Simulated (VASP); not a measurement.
# GeS (Pnma) in VASP: a series of runs

GeS is run at these levels: r2SCAN, PBE+D4; tasks: single point, relaxation of cell and atoms.

Program: VASP 6.6.1. These are calculated values, not measurements. Logs are shortened: lines on timing, memory, paths and dates and some standing lists are left out, and cuts for length are marked.

## 1. The cell of the first run

Symmetry: Pnma, No. 62, orthorhombic system. The conventional cell has a = 10.608 Å, b = 3.608 Å, c = 4.422 Å, α = 90.00°, β = 90.00°, γ = 90.00°. Ge (site symmetry m) has 3 S at 2.42 to 2.44 Å within 3.2 Å. Within 3.2 Å of S (site symmetry m) lie 3 Ge at 2.42 to 2.44 Å.

## 2. Single point, r2SCAN

Contents of POSCAR:

```
GeS
1.0
   10.6078054202      0.0000000000      0.0000000000
    0.0000000000      3.6081036216      0.0000000000
    0.0000000000      0.0000000000      4.4223352564
Ge S
4 4
Direct
    0.1250788433      0.2500000000      0.1282278303
    0.3749211567      0.7500000000      0.6282278303
    0.6250788433      0.2500000000      0.3717721697
    0.8749211567      0.7500000000      0.8717721697
    0.8472275933      0.2500000000      0.5118733973
    0.6527724067      0.7500000000      0.0118733973
    0.3472275933      0.2500000000      0.9881266027
    0.1527724067      0.7500000000      0.4881266027
```

Contents of INCAR.step1:

```
SYSTEM = GeS
ALGO = Normal
EDIFF = 1E-5
ENCUT = 550
GGA = PE
GGA_COMPAT = .False.
ISMEAR = 0
LASPH = .True.
LCHARG = .False.
LREAL = .False.
LWAVE = .True.
NBANDS = 50
NELM = 120
PREC = Accurate
SIGMA = 0.01
```

Contents of INCAR.step2:

```
SYSTEM = GeS
ALGO = Normal
EDIFF = 1E-6
ENCUT = 550
GGA_COMPAT = .False.
ISIF = 2
ISMEAR = 0
ISTART = 1
LASPH = .True.
LCHARG = .True.
LELF = .True.
LMIXTAU = .True.
LREAL = .False.
LVHAR = .True.
LWAVE = .False.
METAGGA = R2SCAN
NBANDS = 50
NELM = 120
PREC = Accurate
SIGMA = 0.01
```

Contents of KPOINTS:

```
k-points
0
Gamma
  4 8 6
  0 0 0
```

Potentials or basis: VASP PAW PBE potentials, release 64 (Ge_d, S).

Run with:

```bash
$ cat potpaw_PBE.64/Ge_d/POTCAR potpaw_PBE.64/S/POTCAR > POTCAR
$ cp INCAR.step1 INCAR
$ mpirun -np 1 vasp_std > vasp.out
$ cp INCAR.step2 INCAR
$ mpirun -np 1 vasp_std > vasp.out
```

OUTCAR:

```text
SYSTEM = GeS
   EDIFF = 1E-6
   ENCUT = 550
   ISIF = 2
   ISMEAR = 0
   ISTART = 1
   LASPH = .True.
   LREAL = .False.
   METAGGA = R2SCAN
   NELM = 120
   PREC = Accurate

 ion  position               nearest neighbor table
   1  0.125  0.250  0.128-   8 2.42   8 2.42   7 2.44
   2  0.375  0.750  0.628-   7 2.42   7 2.42   8 2.44
   3  0.625  0.250  0.372-   6 2.42   6 2.42   5 2.44
   4  0.875  0.750  0.872-   5 2.42   5 2.42   6 2.44
   5  0.847  0.250  0.512-   4 2.42   4 2.42   3 2.44
   6  0.653  0.750  0.012-   3 2.42   3 2.42   4 2.44
   7  0.347  0.250  0.988-   2 2.42   2 2.42   1 2.44
   8  0.153  0.750  0.488-   1 2.42   1 2.42   2 2.44

  LATTYP: Found a simple orthorhombic cell.
 ALAT       =     3.6081036216
 B/A-ratio  =     1.2256674753
 C/A-ratio  =     2.9399946711

  Lattice vectors:

 A1 = (   0.0000000000,   3.6081036216,   0.0000000000)
 A2 = (   0.0000000000,   0.0000000000,   4.4223352564)
 A3 = (  10.6078054202,   0.0000000000,   0.0000000000)

Analysis of symmetry for initial positions (statically):
=====================================================================
 Subroutine PRICEL returns:
 Original cell was already a primitive cell.

 Routine SETGRP: Setting up the symmetry group for a
 simple orthorhombic supercell.

 Subroutine GETGRP returns: Found  8 space group operations
 (whereof  2 operations were pure point group operations)
 out of a pool of  8 trial point group operations.

The static configuration has the point symmetry S_2 .
 The point group associated with its full space group is D_2h.

Analysis of symmetry for dynamics (positions and initial velocities):
=====================================================================
 Subroutine PRICEL returns:
 Original cell was already a primitive cell.

 Routine SETGRP: Setting up the symmetry group for a
 simple orthorhombic supercell.

 Subroutine GETGRP returns: Found  8 space group operations
 (whereof  2 operations were pure point group operations)
 out of a pool of  8 trial point group operations.

The dynamic configuration has the point symmetry S_2 .
 The point group associated with its full space group is D_2h.

 Subroutine INISYM returns: Found  8 space group operations
 (whereof  2 operations are pure point group operations),
 and found     1 'primitive' translations

----------------------------------------------------------------------------------------

                                     Primitive cell

  volume of cell :     169.2607

  direct lattice vectors                    reciprocal lattice vectors
    10.607805420  0.000000000  0.000000000     0.094270206  0.000000000  0.000000000
     0.000000000  3.608103622  0.000000000     0.000000000  0.277153903  0.000000000
     0.000000000  0.000000000  4.422335256     0.000000000  0.000000000  0.226124873

  length of vectors
    10.607805420  3.608103622  4.422335256     0.094270206  0.277153903  0.226124873

  position of ions in fractional coordinates (direct lattice)
     0.125078843  0.250000000  0.128227830
     0.374921157  0.750000000  0.628227830
     0.625078843  0.250000000  0.371772170
     0.874921157  0.750000000  0.871772170
     0.847227593  0.250000000  0.511873397
     0.652772407  0.750000000  0.011873397
     0.347227593  0.250000000  0.988126603
     0.152772407  0.750000000  0.488126603

  ion indices of the primitive-cell ions
   primitive index   ion index
                 1           1
                 2           2
                 3           3
                 4           4
                 5           5
                 6           6
                 7           7
                 8           8

----------------------------------------------------------------------------------------

 KPOINTS: k-points

Automatic generation of k-mesh.
 Grid dimensions read from file:
 generate k-points for:    4    8    6

 Generating k-lattice:

  Cartesian coordinates                     Fractional coordinates (reciprocal lattice)
     0.023567551  0.000000000  0.000000000     0.250000000  0.000000000  0.000000000
     0.000000000  0.034644238  0.000000000     0.000000000  0.125000000  0.000000000
     0.000000000  0.000000000  0.037687479     0.000000000  0.000000000  0.166666667

  Length of vectors
     0.023567551  0.034644238  0.037687479

  Shift w.r.t. Gamma in fractional coordinates (k-lattice)
     0.000000000  0.000000000  0.000000000

 Subroutine IBZKPT returns following result:
 ===========================================

 Found     60 irreducible k-points:

 Following reciprocal coordinates:
            Coordinates               Weight
  0.000000  0.000000  0.000000      1.000000
  0.250000  0.000000  0.000000      2.000000
  0.500000  0.000000  0.000000      1.000000
  0.000000  0.125000  0.000000      2.000000
  0.250000  0.125000  0.000000      4.000000
  0.500000  0.125000  0.000000      2.000000
[... 16 lines left out ...]
  0.250000  0.250000  0.166667      8.000000
  0.500000  0.250000  0.166667      4.000000
 [... further k-points ...]
   k-points           NKPTS =     60   k-points in BZ     NKDIM =     60   number of bands    NBANDS=     50
   number of dos      NEDOS =    301   number of ions     NIONS =      8
   total plane-waves  NPLWV =  84672
   dimension x,y,z NGX =    84 NGY =   28 NGZ =   36
   dimension x,y,z NGXF=   168 NGYF=   56 NGZF=   72
   ions per type =               4   4
   NGX,Y,Z   is equivalent  to a cutoff of  13.16, 12.90, 13.53 a.u.
   NGXF,Y,Z  is equivalent  to a cutoff of  26.33, 25.80, 27.07 a.u.
 SYSTEM =  GeS
   PREC   = accura    normal or accurate (medium, high low for compatibility)
   ISTART =      1    job   : 0-new  1-cont  2-samecut
   ICHARG =      0    charge: 1-file 2-atom 10-const
   ISPIN  =      1    spin polarized calculation?
   LNONCOLLINEAR =      F non collinear calculations
   LSORBIT =      F    spin-orbit coupling
   LASPH  =      T    aspherical Exc in radial PAW
   ENCUT  =  550.0 eV  40.42 Ry    6.36 a.u.  20.28  6.90  8.46*2*pi/ulx,y,z
   NELM   =    120;   NELMIN=  2; NELMDL=  0     # of ELM steps
   EDIFF  = 0.1E-05   stopping-criterion for ELM
   LREAL  =      F    real-space projection
   EDIFFG = 0.1E-04   stopping-criterion for IOM
   NSW    =      0    number of steps for IOM
   IBRION =     -1    ionic relax: 0-MD 1-quasi-New 2-CG
   NFREE  =      0    steps in history (QN), initial steepest desc. (CG)
   ISIF   =      2    stress and relaxation
   ISYM   =      2    0-nonsym 1-usesym 2-fastsym
   POTIM  = 0.5000    time-step for ionic-motion
   TEBEG  =    0.0;   TEEND  =   0.0 temperature during run
   PSTRESS=    0.0 pullay stress
   NELECT =      80.0000    total number of electrons
   NUPDOWN=      -1.0000    fix difference up-down
   EMIN   =  10.00;   EMAX   =-10.00  energy-range for DOS
   EFERMI =   0.00;   METHOD = LEGACY
   ISMEAR =     0;   SIGMA  =   0.01  broadening in eV -4-tet -1-fermi 0-gaus
   EFERMI_NEDOS =   21; number of points for ismear=-14 and -15
   IALGO  =     38    algorithm
   IMIX   =      4    mixing-type and parameters
     AMIX     =   0.40;   BMIX     =  1.00
     AMIX_MAG =   1.60;   BMIX_MAG =  1.00
  volume/ion in A,a.u.               =      21.16       142.78
  Fermi-wavevector in a.u.,A,eV,Ry     =   1.275223  2.409822 22.125704  1.626193
  Thomas-Fermi vector in A             =   2.407947
   LORBIT       =      0    0 simple, 1 ext, 2 COOP (PROOUT), +10 PAW based schemes
   METAGGA = R2SCAN    functional components
   LHFCALC =     F    Hartree Fock is set to
   AEXX    =    0.0000 exact exchange contribution
   IVDW    =     0    specifies the selected vdW correction
   LEPSILON=     F    determine dielectric tensor
   LRPA    =     F    only Hartree local field effects (RPA)
 non-spin polarized calculation
 Gauss-broadening in eV      SIGMA  =   0.01
  energy-cutoff  :      550.00
  volume of cell :      169.26
 maximum number of plane-waves:      5004
 NGX is ok and might be reduce to    84

 number of electron      80.0000000 magnetization

 Free energy of the ion-electron system (eV)
  ---------------------------------------------------
  ext. energy  EPLUGINS =         0.00000000
  ---------------------------------------------------
  free energy    TOTEN  =       -89.57814171 eV

  energy without entropy =      -89.57814171  energy(sigma->0) =      -89.57814171

 E-fermi :   4.7816     XC(G=0): -10.6047

 val. band max:        4.6561242573   @ k =   0.0000   0.0000   0.0000
 cond. band min:       5.9543222480   @ k =   0.0000   0.0000   0.0000
 fundamental gap:      1.2981979907
 Fermi energy:         4.7815562734

 k-point     1 :       0.0000    0.0000    0.0000
  band No.  band energies     occupation
      1     -20.5645      2.00000
      2     -20.5608      2.00000
      3     -20.5544      2.00000
      4     -20.5518      2.00000
      5     -20.5499      2.00000
      6     -20.5486      2.00000
[... 42 lines left out ...]
     49      10.4344      0.00000
     50      11.0078      0.00000

 k-point     2 :       0.2500    0.0000    0.0000
  band No.  band energies     occupation
      1     -20.5640      2.00000
      2     -20.5615      2.00000
      3     -20.5539      2.00000
      4     -20.5521      2.00000
      5     -20.5497      2.00000
      6     -20.5489      2.00000
[... 42 lines left out ...]
     49      10.6356      0.00000
     50      10.7266      0.00000

 k-point     3 :       0.5000    0.0000    0.0000
  band No.  band energies     occupation
      1     -20.5629      2.00000
      2     -20.5629      2.00000
      3     -20.5529      2.00000
      4     -20.5529      2.00000
      5     -20.5494      2.00000
      6     -20.5494      2.00000
[... 1102 lines left out ...]
     49       9.4107      0.00000
     50      10.1458      0.00000

 k-point    24 :       0.5000    0.2500    0.1667
  band No.  band energies     occupation
      1     -20.5581      2.00000
      2     -20.5581      2.00000
      3     -20.5544      2.00000
      4     -20.5544      2.00000
      5     -20.5483      2.00000
      6     -20.5483      2.00000
[... 42 lines left out ...]
     49       9.7193      0.00000
     50       9.7193      0.00000

 [... further k-points ...]

------------------------ aborting loop because EDIFF is reached ----------------------------------------

  FORCE on cell =-STRESS in cart. coord.  units (eV):
  Direction    XX          YY          ZZ          XY          YZ          ZX
  --------------------------------------------------------------------------------------
  -------------------------------------------------------------------------------------
  Total        0.7935748      0.7227977      0.9445940      0.0000000      0.0000000      0.0000000
  in kB        7.5117695      6.8418116      8.9412771      0.0000000      0.0000000      0.0000000
  external PRESSURE =       7.7649527 kB  Pullay stress =       0.0000000 kB

 VOLUME and BASIS-vectors are now :
 -----------------------------------------------------------------------------
  energy-cutoff  :      550.00
  volume of cell :      169.26
      direct lattice vectors                 reciprocal lattice vectors
    10.607805420  0.000000000  0.000000000     0.094270206  0.000000000  0.000000000
     0.000000000  3.608103622  0.000000000     0.000000000  0.277153903  0.000000000
     0.000000000  0.000000000  4.422335256     0.000000000  0.000000000  0.226124873

 POSITION                                       TOTAL-FORCE (eV/Angst)
 -----------------------------------------------------------------------------------
      1.32681      0.90203      0.56707         0.026622     -0.000000      0.024303
      3.97709      2.70608      2.77823        -0.026622      0.000000      0.024303
      6.63071      0.90203      1.64410         0.026622      0.000000     -0.024303
      9.28099      2.70608      3.85527        -0.026622      0.000000     -0.024303
      8.98723      0.90203      2.26368        -0.010167     -0.000000      0.011198
      6.92448      2.70608      0.05251         0.010167     -0.000000      0.011198
      3.68332      0.90203      4.36983        -0.010167     -0.000000     -0.011198
      1.62058      2.70608      2.15866         0.010167     -0.000000     -0.011198
 -----------------------------------------------------------------------------------
    total drift:                               -0.000000      0.000000      0.000000

  FREE ENERGIE OF THE ION-ELECTRON SYSTEM (eV)
  ---------------------------------------------------
  free  energy   TOTEN  =       -89.5781417144 eV

  energy  without entropy=      -89.5781417144  energy(sigma->0) =      -89.57814171
```

It took 45 min on 1 thread of Oxide Virtual Turin-like, shared host; peak memory 0.54 GiB.

What came out:

```yaml
Free_energy: -89.5781 eV
Pressure: 0.8 GPa
Largest_force: 0.036 eV/Å
Band_gap_on_the_k_mesh: 1.30 eV
```

Forces on the atoms (eV/Å):
```
Ge   0.027  0.000  0.024
Ge  -0.027  0.000  0.024
Ge   0.027  0.000 -0.024
Ge  -0.027  0.000 -0.024
S   -0.010  0.000  0.011
S    0.010  0.000  0.011
S   -0.010  0.000 -0.011
S    0.010  0.000 -0.011
```

Levels at points of the mesh, in eV from the valence-band top:
```tsv
k point	band 38	band 39	band 40	band 41	band 42	band 43
(0.00, 0.00, 0.00)	-1.08	-0.97	0.00	1.30	2.54	2.91
(0.50, 0.00, 0.00)	-2.13	-0.48	-0.48	2.42	2.42	2.75
(0.00, 0.50, 0.00)	-1.77	-1.36	-1.36	1.66	1.66	1.75
(0.50, 0.50, 0.00)	-1.73	-1.73	-1.73	1.93	1.93	1.93
(0.00, 0.00, 0.50)	-1.21	-0.31	-0.31	2.00	2.00	2.77
(0.50, 0.00, 0.50)	-1.05	-0.34	-0.34	1.99	1.99	2.59
(0.00, 0.50, 0.50)	-2.19	-1.52	-1.52	3.30	3.30	3.32
(0.50, 0.50, 0.50)	-1.59	-1.59	-1.59	3.02	3.02	3.02
```

Caveat: the PAW data sets were made with another functional, which shifts forces and pressure a little. A k mesh can miss the band edges.

## 3. Relaxation of cell and atoms, PBE+D4

This run uses another cell than the first one, of 21.40 Å³/atom.

Contents of INCAR:

```
SYSTEM = GeS
PREC = Accurate
ENCUT = 500
EDIFF = 1E-7
ISMEAR = -1
SIGMA = 0.02
LREAL = .False.
LASPH = .True.
NELM = 120
ALGO = Normal
ISIF = 3
LWAVE = .False.
LCHARG = .False.
GGA = PE
IVDW = 13
IBRION = 2
NSW = 80
EDIFFG = -0.005
GGA_COMPAT = .False.
NELMIN = 4
```

Contents of KPOINTS:

```
Automatic mesh
0
Gamma
  2 6 6
  0 0 0
```

Contents of POSCAR:

```
GeS
1.0
   10.6786775929      0.0000000000      0.0000000000
    0.0000000000      3.6848740547      0.0000000000
    0.0000000000      0.0000000000      4.3508306662
Ge S
4 4
Direct
    0.1249534369      0.2500000000      0.1330378960
    0.3750465631      0.7500000000      0.6330378960
    0.6249534369      0.2500000000      0.3669621040
    0.8750465631      0.7500000000      0.8669621040
    0.8490943614      0.2500000000      0.4969893044
    0.6509056386      0.7500000000     -0.0030106956
    0.3490943614      0.2500000000      1.0030106956
    0.1509056386      0.7500000000      0.5030106956
```

Potentials or basis: VASP PAW PBE potentials, release 64 (Ge_d, S).

Run with:

```bash
$ cat potpaw_PBE.64/Ge_d/POTCAR potpaw_PBE.64/S/POTCAR > POTCAR
$ mpirun -np 1 vasp_std > vasp.out
```

Wall time 1.7 h (1 thread of AMD EPYC 9755, shared host); peak memory 0.33 GiB.

The run converged. Its results:

| Item | Value |
| --- | --- |
| Free energy | -39.6650 eV |
| Relaxed volume | 20.02 Å³/atom |
| Relaxed cell | a = 10.395 Å, b = 3.668 Å, c = 4.202 Å, α = 90.00°, β = 90.00°, γ = 90.00° |
| Space group after relaxing (to 0.1 Å) | Pnma (No. 62) |
| Energy gained by relaxing | 8.5 meV/atom |
| Ionic steps | 26 |
| Pressure after relaxing | 0.0 GPa |
| Largest force after relaxing | 0.004 eV/Å |
| Band gap on the k mesh | 0.97 eV (least direct gap 1.11 eV) |
| Dispersion energy per atom | -0.393 eV |

Forces on the atoms (eV/Å):
```
Ge   0.003  0.000  0.000
Ge  -0.003  0.000  0.000
Ge   0.003  0.000  0.000
Ge  -0.003  0.000  0.000
S   -0.004  0.000  0.000
S    0.004  0.000  0.000
S   -0.004  0.000  0.000
S    0.004  0.000  0.000
```

The path:
```
step  energy change (eV)  largest force (eV/Å)  pressure (GPa)  volume (Å³)
   1              0.0000                0.0143           -1.66       171.20
   2             -0.0290                0.2339            0.04       165.77
   3             -0.0290                0.2298            0.01       165.86
   4             -0.0415                0.1722            0.01       164.55
   5             -0.0551                0.0670            0.19       160.91
   6             -0.0626                0.0587           -0.14       160.83
   7             -0.0642                0.0729           -0.36       160.77
   8             -0.0642                0.0548            0.57       158.87
   9             -0.0664                0.0251            0.11       159.81
  10             -0.0668                0.0180           -0.02       160.16
  11             -0.0668                0.0167           -0.04       160.23
  12             -0.0669                0.0203            0.03       160.17
  13             -0.0670                0.0252            0.08       160.14
  14             -0.0670                0.0236            0.03       160.21
  15             -0.0672                0.0192           -0.01       160.40
  16             -0.0672                0.0108           -0.12       160.78
  17             -0.0673                0.0151           -0.07       160.58
  18             -0.0674                0.0130           -0.03       160.49
  19             -0.0674                0.0205            0.03       160.37
  20             -0.0676                0.0160           -0.03       160.39
  21             -0.0676                0.0144           -0.04       160.41
  22             -0.0676                0.0148           -0.10       160.44
  23             -0.0676                0.0142           -0.06       160.43
  24             -0.0677                0.0082           -0.02       160.31
  25             -0.0678                0.0019            0.05       160.12
  26             -0.0678                0.0037            0.01       160.19
```

Final structure:
```
Ge S
1.0
    10.39499    0.00000    0.00000
     0.00000    3.66782    0.00000
     0.00000    0.00000    4.20152
Ge S
4 4
Direct
  0.12071 0.25000 0.12077
  0.37929 0.75000 0.62077
  0.62071 0.25000 0.37923
  0.87929 0.75000 0.87923
  0.85146 0.25000 0.49789
  0.64854 0.75000 0.99789
  0.35146 0.25000 0.00211
  0.14854 0.75000 0.50211
```

Levels at points of the mesh, in eV from the valence-band top:
```csv
k point,band 36,band 37,band 38,band 39,band 40,band 41,band 42,band 43,band 44,band 45
"(0.00, 0.00, 0.00)",-2.10,-1.71,-0.97,-0.87,-0.14,0.97,2.68,2.84,3.09,3.21
"(0.50, 0.00, 0.00)",-2.23,-1.98,-1.98,-0.44,-0.44,2.47,2.47,2.66,2.66,3.99
"(0.00, 0.50, 0.00)",-2.22,-1.36,-1.36,-1.11,-1.11,1.44,1.44,1.64,1.64,2.17
"(0.50, 0.50, 0.00)",-2.53,-1.45,-1.45,-1.45,-1.45,1.81,1.81,1.81,1.81,2.51
"(0.00, 0.00, 0.50)",-1.65,-0.91,-0.91,-0.20,-0.20,1.65,1.65,2.49,2.49,2.53
"(0.50, 0.00, 0.50)",-2.23,-0.68,-0.68,-0.23,-0.23,1.59,1.59,2.43,2.43,2.56
"(0.00, 0.50, 0.50)",-3.62,-2.35,-2.35,-1.51,-1.51,3.15,3.15,3.38,3.38,5.08
"(0.50, 0.50, 0.50)",-4.27,-1.54,-1.54,-1.54,-1.54,2.79,2.79,2.79,2.79,5.05
```
